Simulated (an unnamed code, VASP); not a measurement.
**One calculation of ZnCd2S3, two programs**

```
Zn Cd S
1.0
     4.15661    0.07084   -0.00443
    -2.01696    3.41724   -0.01262
    -0.02188   -0.08463   20.22942
Zn Cd S
2 4 6
Cartesian
  2.0107 0.8216 6.6665
  0.1355 2.4077 16.9106
  0.0076 -0.0348 20.1024
  -0.3368 -0.0552 10.1882
  0.0326 2.3175 3.4419
  2.1061 0.8945 13.6537
  0.0539 0.2853 2.3329
  0.2509 -0.0395 12.6503
  -0.0017 2.1520 5.9092
  2.0379 1.1869 16.1874
  2.0147 1.2551 9.2558
  0.0996 2.1901 19.1816
```

Change from the starting cell: cell x1, atoms moved at random (sigma 0.15 Å) and cell strained at random (1.5 %), then relaxed without symmetry.

Alike in both runs: task relaxation of cell and atoms; functional PBE; k mesh 6 × 6 × 1; occupations gaussian, width 0.1 eV; no spin polarisation.

```csv
,VASP,unnamed code
version,VASP 6.6.1,unnamed code
potentials or method,"VASP PAW PBE potentials, release 64 (Zn, Cd, S)","scalar-relativistic, plane waves, PAW"
plane-wave cutoff (eV),500,420
valence electrons in the cell,108,140
```

```tsv
	VASP	unnamed code	unnamed code less VASP
gap on the k mesh at the Fermi level, each at its own relaxed structure (eV)	1.16	1.18	+0.015
relaxed volume (Å³/atom)	24.12	24.01	-0.110
relaxed length of the cell vector where the two differ most in proportion (Å)	4.075	4.068	-0.0069
```

VASP's potentials hold 108 valence electrons a cell and the unnamed code's 140, so a difference there can come from the potentials and not from the codes.

Time and hardware:

- unnamed code: 62 s of wall time on 4 threads of an Arm Neoverse V2, started by `dft run input.yaml --threads 4 --pin off --max-ram 8192MiB --backend cpu --events-out ev --progress --plain --runs-dir out`.

Each run was timed once on a shared host, so it is rough. The unnamed code's time covers its whole relaxation, of 5 steps. The unnamed code was a development build.
